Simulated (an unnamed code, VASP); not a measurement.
Two plane-wave programs on YbOs3

Contents of INCAR:

```
SYSTEM = YbOs3
  PREC = Accurate
  ENCUT = 520
  EDIFF = 1E-7
  ISMEAR = 0
  SIGMA = 0.05
  LREAL = .FALSE.
  LASPH = .TRUE.
  NELM = 150
  ALGO = Normal
  ISIF = 2
  LWAVE = .FALSE.
  LCHARG = .FALSE.
  ISPIN = 2
  MAGMOM = 0 0 0 0
  LORBIT = 11
  LMAXMIX = 6
  GGA = PE
  NBANDS = 36
```

File KPOINTS:

```
Automatic mesh
0
G
  8 8 8
  0 0 0
```

POSCAR

```
YbOs3
1.0
    4.0126238335      0.0000000000      0.0000000000
    0.0000000000      4.0126238335      0.0000000000
    0.0000000000      0.0000000000      4.0126238335
Yb Os
1 3
Direct
    0.0000000000      0.0000000000      0.0000000000
    0.0000000000      0.5000000000      0.5000000000
    0.5000000000      0.5000000000      0.0000000000
    0.5000000000      0.0000000000      0.5000000000
```

Input for the unnamed code:

```yaml
crystal:
  lattice:
    - [4.0126238335, 0.0, 0.0]
    - [0.0, 4.0126238335, 0.0]
    - [0.0, 0.0, 4.0126238335]
  atoms:
    - { symbol: Yb, position: [0.0, 0.0, 0.0] }
    - { symbol: Os, position: [0.0, 0.5, 0.5] }
    - { symbol: Os, position: [0.5, 0.5, 0.0] }
    - { symbol: Os, position: [0.5, 0.0, 0.5] }
basis:
  ecutwfc: 420
  ecutrho_ratio: 4
kpoints:
  mp_grid: { grid: [8, 8, 8] }
hamiltonian:
  xc: pbe
scf:
  occupations: { method: gaussian, width: 0.05 }
output:
  forces: true
  stress: true
magnetization:
  spin_polarized: true
```

Alike in both runs: task single point; functional PBE; k mesh 8 × 8 × 8; occupations gaussian, width 0.05 eV; collinear spin.

|  | VASP | unnamed code |
| --- | --- | --- |
| version | VASP 6.6.1 | unnamed code |
| potentials or method | VASP PAW PBE potentials, release 64 (Yb, Os) | scalar-relativistic, plane waves, PAW |
| plane-wave cutoff (eV) | 520 | 420 |
| valence electrons in the cell | 48 | 72 |

```tsv
	VASP	unnamed code	unnamed code less VASP
pressure (GPa)	0.1	0.0	-0.12
```

The functional is the same, so the differences come from potentials, cutoffs and numerics. VASP's potentials hold 48 valence electrons a cell and the unnamed code's 72, so a difference there can come from the potentials and not from the codes. The unnamed code's warnings: no starting moments.

Neither program's run includes spin-orbit coupling.

How long it took:

|  | unnamed code | VASP |
| --- | --- | --- |
| wall time | 21 s | not given |
| run on | 2 threads | 1 core |
| processor | Arm Neoverse V2 | Intel Xeon 6975P-C (Granite Rapids) |
| launch command | `dft run input.yaml --threads 2 --pin off --max-ram 2662MiB --backend cpu --events-out ev --progress --plain --runs-dir out` | `mpirun -np 1 vasp_std > vasp.out` |

Each time is that of a single run on a shared host, so it is rough. A time includes anything else that the run computed. The unnamed code was a development build. These times show the scale of the cost.
